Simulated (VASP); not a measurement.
# ZnBi3 (Pm-3m) in VASP: notebook

Runs on ZnBi3. Level: PBEsol. Tasks: single point.

Program: VASP 6.6.1. These are calculated values, not measurements. Logs are shortened: lines on timing, memory, paths and dates and some standing lists are left out, and cuts for length are marked.

## 1. The cell of the first run

Symmetry: Pm-3m, No. 221, cubic system. Conventional cell: a = 4.819 Å, b = 4.819 Å, c = 4.819 Å, α = 90.00°, β = 90.00°, γ = 90.00°. Zn (site symmetry m-3m) has 12 Bi at 3.41 Å within 4.5 Å. Bi (site symmetry 4/mmm) has 4 Zn at 3.41 Å and 8 Bi at 3.41 Å within 4.5 Å.

## 2. Single point, PBEsol (strained)

INCAR reads:

```
SYSTEM = ZnBi3
PREC = Accurate
ENCUT = 520
EDIFF = 1E-7
ISMEAR = 0
SIGMA = 0.1
LREAL = .False.
LASPH = .True.
NELM = 100
ALGO = Fast
ISIF = 2
LWAVE = .False.
LCHARG = .False.
GGA = PS
NBANDS = 36
```

KPOINTS reads:

```
regular mesh
0
Gamma
  10 10 10
  0 0 0
```

POSCAR reads:

```
ZnBi3
1.0
    4.8186332948      0.0000000000      0.0000000000
    0.0000000000      4.8186332948      0.0000000000
    0.0000000000      0.0000000000      4.8186332948
Zn Bi
1 3
Direct
    0.0000000000      0.0000000000      0.0000000000
    0.0000000000      0.5000000000      0.5000000000
    0.5000000000      0.0000000000      0.5000000000
    0.5000000000      0.5000000000      0.0000000000
```

Potentials or basis: VASP PAW PBE potentials, release 64 (Zn, Bi_d).

Run with:

```sh
$ cat potpaw_PBE.64/Zn/POTCAR potpaw_PBE.64/Bi_d/POTCAR > POTCAR
$ mpirun -np 1 vasp_std > vasp.out
```

OUTCAR:

```text
SYSTEM = ZnBi3
   PREC = Accurate
   ENCUT = 520
   EDIFF = 1E-7
   ISMEAR = 0
   LREAL = .False.
   LASPH = .True.
   NELM = 100
   ISIF = 2
   GGA = PS

 ion  position               nearest neighbor table
   1  0.000  0.000  0.000-   2 3.41   3 3.41   4 3.41   2 3.41   3 3.41   2 3.41   4 3.41   2 3.41
                             3 3.41   4 3.41   3 3.41   4 3.41
   2  0.000  0.500  0.500-   1 3.41   3 3.41   4 3.41   1 3.41   4 3.41   1 3.41   3 3.41   1 3.41
                             3 3.41   4 3.41   4 3.41   3 3.41
   3  0.500  0.000  0.500-   1 3.41   2 3.41   4 3.41   1 3.41   4 3.41   2 3.41   4 3.41   4 3.41
                             1 3.41   2 3.41   1 3.41   2 3.41
   4  0.500  0.500  0.000-   1 3.41   2 3.41   3 3.41   2 3.41   3 3.41   1 3.41   3 3.41   3 3.41
                             1 3.41   2 3.41   2 3.41   1 3.41

  LATTYP: Found a simple cubic cell.
 ALAT       =     4.8186332948

  Lattice vectors:

 A1 = (   4.8186332948,   0.0000000000,   0.0000000000)
 A2 = (   0.0000000000,   4.8186332948,   0.0000000000)
 A3 = (   0.0000000000,   0.0000000000,   4.8186332948)

Analysis of symmetry for initial positions (statically):
=====================================================================
 Subroutine PRICEL returns:
 Original cell was already a primitive cell.

 Routine SETGRP: Setting up the symmetry group for a
 simple cubic supercell.

 Subroutine GETGRP returns: Found 48 space group operations
 (whereof 48 operations were pure point group operations)
 out of a pool of 48 trial point group operations.

The static configuration has the point symmetry O_h .

Analysis of symmetry for dynamics (positions and initial velocities):
=====================================================================
 Subroutine PRICEL returns:
 Original cell was already a primitive cell.

 Routine SETGRP: Setting up the symmetry group for a
 simple cubic supercell.

 Subroutine GETGRP returns: Found 48 space group operations
 (whereof 48 operations were pure point group operations)
 out of a pool of 48 trial point group operations.

The dynamic configuration has the point symmetry O_h .

 Subroutine INISYM returns: Found 48 space group operations
 (whereof 48 operations are pure point group operations),
 and found     1 'primitive' translations

----------------------------------------------------------------------------------------

                                     Primitive cell

  volume of cell :     111.8849

[... 95 lines left out ...]
   NSW    =      0    number of steps for IOM
   IBRION =     -1    ionic relax: 0-MD 1-quasi-New 2-CG
   NFREE  =      0    steps in history (QN), initial steepest desc. (CG)
   ISIF   =      2    stress and relaxation
   ISYM   =      2    0-nonsym 1-usesym 2-fastsym
   POTIM  = 0.5000    time-step for ionic-motion
   TEBEG  =    0.0;   TEEND  =   0.0 temperature during run
   PSTRESS=    0.0 pullay stress
   NELECT =      57.0000    total number of electrons
   NUPDOWN=      -1.0000    fix difference up-down
   EMIN   =  10.00;   EMAX   =-10.00  energy-range for DOS
   EFERMI =   0.00;   METHOD = LEGACY
   ISMEAR =     0;   SIGMA  =   0.10  broadening in eV -4-tet -1-fermi 0-gaus
   EFERMI_NEDOS =   21; number of points for ismear=-14 and -15
   IALGO  =     68    algorithm
   IMIX   =      4    mixing-type and parameters
     AMIX     =   0.40;   BMIX     =  1.00
     AMIX_MAG =   1.60;   BMIX_MAG =  1.00
  volume/ion in A,a.u.               =      27.97       188.76
  Fermi-wavevector in a.u.,A,eV,Ry     =   1.307503  2.470822 23.260019  1.709563
  Thomas-Fermi vector in A             =   2.438233
   LORBIT       =      0    0 simple, 1 ext, 2 COOP (PROOUT), +10 PAW based schemes
   GGA     = PS    functional components
   LHFCALC =     F    Hartree Fock is set to
   AEXX    =    0.0000 exact exchange contribution
   IVDW    =     0    specifies the selected vdW correction
   LEPSILON=     F    determine dielectric tensor
   LRPA    =     F    only Hartree local field effects (RPA)
 non-spin polarized calculation
 RMM-DIIS sequential band-by-band and
 Gauss-broadening in eV      SIGMA  =   0.10
  energy-cutoff  :      520.00
  volume of cell :      111.88
 maximum number of plane-waves:      3048
 NGX is ok and might be reduce to    36

 number of electron      57.0000070 magnetization

 Free energy of the ion-electron system (eV)
  ---------------------------------------------------
  ext. energy  EPLUGINS =         0.00000000
  ---------------------------------------------------
  free energy    TOTEN  =       -13.73652820 eV

  energy without entropy =      -13.72494667  energy(sigma->0) =      -13.73073743

 E-fermi :   6.6976     XC(G=0): -10.4721

 val. band max:        6.6840788356   @ k =   0.5000   0.3000   0.2000
 cond. band min:       6.7091031308   @ k =   0.4000   0.3000   0.2000
 fundamental gap:      0.0250242953
 Fermi energy:         6.6975957647

 k-point     1 :       0.0000    0.0000    0.0000
  band No.  band energies     occupation
      1     -16.2569      2.00000
      2     -16.2569      2.00000
      3     -16.2569      2.00000
      4     -16.2236      2.00000
      5     -16.1580      2.00000
      6     -16.1580      2.00000
[... 925 lines left out ...]
     35      12.7151      0.00000
     36      12.7741      0.00000

 [... further k-points ...]

------------------------ aborting loop because EDIFF is reached ----------------------------------------

  FORCE on cell =-STRESS in cart. coord.  units (eV):
  Direction    XX          YY          ZZ          XY          YZ          ZX
  --------------------------------------------------------------------------------------
  -------------------------------------------------------------------------------------
  Total       -0.7643808     -0.7643808     -0.7643808      0.0000000      0.0000000     -0.0000000
  in kB      -10.9458313    -10.9458313    -10.9458313      0.0000000      0.0000000     -0.0000000
  external PRESSURE =     -10.9458313 kB  Pullay stress =       0.0000000 kB

 VOLUME and BASIS-vectors are now :
 -----------------------------------------------------------------------------
  energy-cutoff  :      520.00
  volume of cell :      111.88
      direct lattice vectors                 reciprocal lattice vectors
     4.818633295  0.000000000  0.000000000     0.207527724  0.000000000  0.000000000
     0.000000000  4.818633295  0.000000000     0.000000000  0.207527724  0.000000000
     0.000000000  0.000000000  4.818633295     0.000000000  0.000000000  0.207527724

 POSITION                                       TOTAL-FORCE (eV/Angst)
 -----------------------------------------------------------------------------------
      0.00000      0.00000      0.00000         0.000000      0.000000      0.000000
      0.00000      2.40932      2.40932         0.000000      0.000000      0.000000
      2.40932      0.00000      2.40932         0.000000      0.000000      0.000000
      2.40932      2.40932      0.00000         0.000000      0.000000      0.000000
 -----------------------------------------------------------------------------------
    total drift:                                0.000000      0.000000      0.000000

  FREE ENERGIE OF THE ION-ELECTRON SYSTEM (eV)
  ---------------------------------------------------
  free  energy   TOTEN  =       -13.7365281965 eV

  energy  without entropy=      -13.7249466732  energy(sigma->0) =      -13.73073743
```

OSZICAR:

```text
N       E                     dE             d eps       ncg     rms          rms(c)
DAV:   1     0.611407785750E+03    0.61141E+03   -0.29654E+04  4032   0.205E+03
DAV:   2     0.540622649088E+02   -0.55735E+03   -0.54908E+03  4032   0.532E+02
DAV:   3    -0.108788914430E+02   -0.64941E+02   -0.64005E+02  4700   0.192E+02
DAV:   4    -0.137182009914E+02   -0.28393E+01   -0.28245E+01  4508   0.416E+01
DAV:   5    -0.138509809297E+02   -0.13278E+00   -0.13277E+00  5460   0.821E+00    0.159E+00
RMM:   6    -0.137476849609E+02    0.10330E+00   -0.49033E-01  4389   0.427E+00    0.140E+00
RMM:   7    -0.137387324490E+02    0.89525E-02   -0.41192E-02  4994   0.172E+00    0.608E-01
RMM:   8    -0.137362073946E+02    0.25251E-02   -0.14142E-02  4803   0.826E-01    0.136E-01
RMM:   9    -0.137364226785E+02   -0.21528E-03   -0.43863E-03  5613   0.596E-01    0.463E-02
RMM:  10    -0.137365107822E+02   -0.88104E-04   -0.11240E-03  6504   0.206E-01    0.213E-02
RMM:  11    -0.137365258775E+02   -0.15095E-04   -0.17768E-04  6495   0.957E-02    0.117E-02
RMM:  12    -0.137365296223E+02   -0.37449E-05   -0.48062E-05  6635   0.390E-02    0.969E-03
RMM:  13    -0.137365276926E+02    0.19297E-05   -0.78464E-06  5370   0.221E-02    0.159E-03
RMM:  14    -0.137365280381E+02   -0.34551E-06   -0.31436E-06  6338   0.108E-02    0.689E-04
RMM:  15    -0.137365282124E+02   -0.17431E-06   -0.51569E-07  3543   0.411E-03    0.306E-04
RMM:  16    -0.137365281965E+02    0.15950E-07   -0.11440E-07  2759   0.235E-03
   1 F= -.13736528E+02 E0= -.13730737E+02  d E =-.115815E-01
```

stdout:

```text
POSCAR found type information on POSCAR ZnBi
 POSCAR found :  2 types and       4 ions
 scaLAPACK will be used
 -----------------------------------------------------------------------------
|                                                                             |
|                                                                             |
|     You enforced a specific xc type in the INCAR file but a different       |
|     I HOPE YOU KNOW WHAT YOU ARE DOING!                                     |
|                                                                             |
 -----------------------------------------------------------------------------

 LDA part: xc-table for (Slater+PW92), standard interpolation
 POSCAR, INCAR and KPOINTS ok, starting setup
 FFT: planning ... GRIDC
 FFT: planning ... GRID_SOFT
 FFT: planning ... GRID
 WAVECAR not read
 entering main loop
```

Wall time 3.3 min (1 thread of Intel Xeon Platinum 8375C at 2.90GHz (Ice Lake), shared host); peak memory 0.33 GiB.

What came out:

* Free energy: -13.7365 eV
* Pressure: -1.1 GPa
* Band gap on the k mesh: zero (an odd number of electrons rules out a gap without spin polarisation)

Levels at points of the mesh, in eV from the Fermi level:
| k point | band 24 | band 25 | band 26 | band 27 | band 28 | band 29 | band 30 | band 31 | band 32 | band 33 |
| --- | --- | --- | --- | --- | --- | --- | --- | --- | --- | --- |
| (0.00, 0.00, 0.00) | -3.97 | -3.97 | -3.97 | -2.32 | 1.00 | 1.00 | 1.00 | 2.36 | 2.36 | 2.36 |
| (0.50, 0.00, 0.00) | -3.61 | -2.60 | -2.60 | -1.40 | -1.40 | -0.55 | -0.50 | 2.66 | 2.78 | 2.78 |
| (0.50, 0.50, 0.00) | -5.53 | -2.70 | -1.31 | -1.31 | -0.94 | -0.58 | -0.58 | 0.44 | 2.26 | 3.98 |
| (0.50, 0.50, 0.50) | -5.66 | -4.52 | -4.52 | -4.52 | -3.07 | 4.13 | 4.13 | 4.51 | 4.51 | 4.51 |

Caveat: the cell differs from its parent crystal (strained); the PAW data sets were made with another functional, which shifts forces and pressure a little; spin-orbit coupling is left out, which moves the levels of the heavy elements.

## 3. Single point, PBEsol (strained)

INCAR reads:

```
PREC = Accurate
ENCUT = 520
EDIFF = 1E-6
ISMEAR = 0
SIGMA = 0.1
LREAL = False
LASPH = True
NELM = 60
ALGO = Fast
ISIF = 2
LWAVE = False
LCHARG = False
GGA = PS
NBANDS = 36
```

KPOINTS reads:

```
regular mesh
0
Gamma
  10 10 10
```

POSCAR reads:

```
ZnBi3
1.0
    4.8825692065      0.0000000000      0.0000000000
    0.0000000000      4.8825692065      0.0000000000
    0.0000000000      0.0000000000      4.8825692065
Zn Bi
1 3
Direct
    0.0000000000      0.0000000000      0.0000000000
    0.0000000000      0.5000000000      0.5000000000
    0.5000000000      0.0000000000      0.5000000000
    0.5000000000      0.5000000000      0.0000000000
```

Potentials or basis: VASP PAW PBE potentials, release 64 (Zn, Bi_d).

Run with:

```sh
$ cat potpaw_PBE.64/Zn/POTCAR potpaw_PBE.64/Bi_d/POTCAR > POTCAR
$ mpirun -np 1 vasp_std > vasp.out
```

Run time: 2.3 min. Hardware: 1 thread of Intel Xeon Platinum 8375C at 2.90GHz (Ice Lake), shared host; peak memory 0.34 GiB.

It converged, with:

```yaml
Free_energy: -13.6803 eV
Pressure: -3.0 GPa
Band_gap_on_the_k_mesh: zero (an odd number of electrons rules out a gap without spin polarisation)
```

Levels at points of the mesh, in eV from the Fermi level:
| k point | band 25 | band 26 | band 27 | band 28 | band 29 | band 30 | band 31 | band 32 |
| --- | --- | --- | --- | --- | --- | --- | --- | --- |
| (0.00, 0.00, 0.00) | -3.79 | -3.79 | -2.28 | 0.97 | 0.97 | 0.97 | 2.33 | 2.33 |
| (0.50, 0.00, 0.00) | -2.48 | -2.48 | -1.30 | -1.30 | -0.50 | -0.47 | 2.48 | 2.67 |
| (0.50, 0.50, 0.00) | -2.64 | -1.28 | -1.28 | -0.88 | -0.54 | -0.54 | 0.40 | 2.31 |
| (0.50, 0.50, 0.50) | -4.30 | -4.30 | -4.30 | -2.97 | 3.94 | 3.94 | 4.29 | 4.29 |

Caveat: the cell differs from its parent crystal (strained); the PAW data sets were made with another functional, which shifts forces and pressure a little; spin-orbit coupling is left out, which moves the levels of the heavy elements.

## 4. Single point, PBEsol (strained)

INCAR reads:

```
SYSTEM = ZnBi3
PREC = Accurate ; ENCUT = 520
EDIFF = 1E-6 ; ISMEAR = 0
SIGMA = 0.1 ; LREAL = .FALSE.
LASPH = .TRUE. ; NELM = 60
ALGO = Fast ; ISIF = 2
LWAVE = .FALSE. ; LCHARG = .TRUE.
GGA = PS ; LELF = .TRUE.
LVHAR = .TRUE. ; NBANDS = 36
```

KPOINTS reads:

```
Automatic mesh
0
G
  10 10 10
  0 0 0
```

POSCAR reads:

```
ZnBi3
1.0
    4.9961139277      0.0000000000      0.0000000000
    0.0000000000      4.9961139277      0.0000000000
    0.0000000000      0.0000000000      4.9961139277
Zn Bi
1 3
Direct
    0.0000000000      0.0000000000      0.0000000000
    0.0000000000      0.5000000000      0.5000000000
    0.5000000000      0.0000000000      0.5000000000
    0.5000000000      0.5000000000      0.0000000000
```

Run with:

```sh
$ cat potpaw_PBE.64/Zn/POTCAR potpaw_PBE.64/Bi_d/POTCAR > POTCAR
$ mpirun -np 1 vasp_std > vasp.out
```

It took 3.2 min on 1 thread of Intel Xeon Platinum 8375C at 2.90GHz (Ice Lake), shared host; peak memory 0.38 GiB.

It converged, with:

```
Free energy            : -13.4602 eV
Pressure               : -5.5 GPa
Band gap on the k mesh : zero (an odd number of electrons rules out a gap without spin polarisation)
```

Levels at points of the mesh, in eV from the Fermi level:
| k point | band 25 | band 26 | band 27 | band 28 | band 29 | band 30 | band 31 | band 32 |
| --- | --- | --- | --- | --- | --- | --- | --- | --- |
| (0.00, 0.00, 0.00) | -3.49 | -3.49 | -2.24 | 0.91 | 0.91 | 0.91 | 2.26 | 2.26 |
| (0.50, 0.00, 0.00) | -2.29 | -2.29 | -1.16 | -1.16 | -0.44 | -0.42 | 2.18 | 2.48 |
| (0.50, 0.50, 0.00) | -2.54 | -1.22 | -1.22 | -0.79 | -0.48 | -0.48 | 0.33 | 2.39 |
| (0.50, 0.50, 0.50) | -3.95 | -3.95 | -3.95 | -2.82 | 3.62 | 3.62 | 3.91 | 3.91 |

Caveat: the cell differs from its parent crystal (strained); the cell stands under tension; the PAW data sets were made with another functional, which shifts forces and pressure a little; spin-orbit coupling is left out, which moves the levels of the heavy elements.

## 5. Overview

| cell | further INCAR settings | gap on the mesh (eV) | pressure (GPa) |
| --- | --- | --- | --- |
| a = 4.819 Å, 4 atoms | ALGO = Fast; EDIFF = 1e-07; NBANDS = 36 | none | -1.1 |
| a = 4.883 Å, 4 atoms | ALGO = Fast; EDIFF = 1e-06; NBANDS = 36 | none | -3.0 |
| a = 4.996 Å, 4 atoms | ALGO = Fast; EDIFF = 1e-06; NBANDS = 36 | none | -5.5 |

Alike in all rows: task single point; level PBEsol; potentials or basis VASP PAW PBE potentials, release 64 (Zn, Bi_d); no spin polarisation; k mesh 10 × 10 × 10; cutoff (eV) 520; smearing gaussian 0.1 eV.

Caveats: the PAW data sets were made with another functional, which shifts forces and pressure a little; spin-orbit coupling is left out, which moves the levels of the heavy elements; the cell stands under tension (at least some runs).

Absolute energies hang on the potentials; compare differences alone.

The gap in the log of VASP goes by the Fermi energy; the results here count the filled bands.